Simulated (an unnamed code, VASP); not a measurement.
# One calculation of In3GaSbN, two programs

```
In Ga Sb N
1.0
     2.69668   -5.34223    0.00000
     2.69668    5.34223    0.00000
     0.00000    0.00000    5.62745
In Ga Sb N
3 1 1 1
Cartesian
  2.6967 3.1932 2.8137
  2.6967 -3.1932 2.8137
  0.0000 0.0000 0.0000
  2.6967 0.0000 0.0000
  2.6967 0.0000 2.8137
  0.0000 0.0000 2.8137
```

Alike in both runs: functional PBE; k mesh 4 × 4 × 4; occupations gaussian, width 0.1 eV; no spin polarisation.

The unnamed code relaxed the structure, and its values are those at the end. VASP's run is a single point on that final structure, the one shown.

|  | VASP | unnamed code |
| --- | --- | --- |
| version | VASP 6.6.1 | unnamed code |
| potentials or method | VASP PAW PBE potentials, release 64 (In_d, Ga_d, Sb, N) | scalar-relativistic, plane waves, PAW |
| plane-wave cutoff (eV) | 520 | 420 |
| valence electrons in the cell | 62 | 72 |

```csv
,VASP,unnamed code,unnamed code less VASP
gap on the k mesh at the Fermi level (eV),none,none,-
pressure (GPa),0.1,0.1,+0.02
rms of the force components (eV/Å),0.007,0.001,-0.0055
```

A gap of «none» marks a metal or a gap that the smearing closes. VASP's potentials hold 62 valence electrons a cell and the unnamed code's 72, so a difference there can come from the potentials and not from the codes.

Neither program's run includes spin-orbit coupling.

Cost of the runs:

|  | unnamed code | VASP |
| --- | --- | --- |
| wall time | 168 s | not given |
| run on | 1 thread | 1 core |
| processor | Intel Xeon at 2.7 GHz | Intel Xeon Platinum 8488C (Sapphire Rapids) |
| launch command | `dft run input.yaml --threads 1 --pin off --max-ram 2560MiB --backend cpu --events-out ev --progress --plain --runs-dir out` | `mpirun -np 1 vasp_std > vasp.out` |

Each time is that of a single run on a shared host, so it is rough. The unnamed code's time covers its whole relaxation, of 15 steps. The unnamed code was a development build. These times show the scale of the cost.
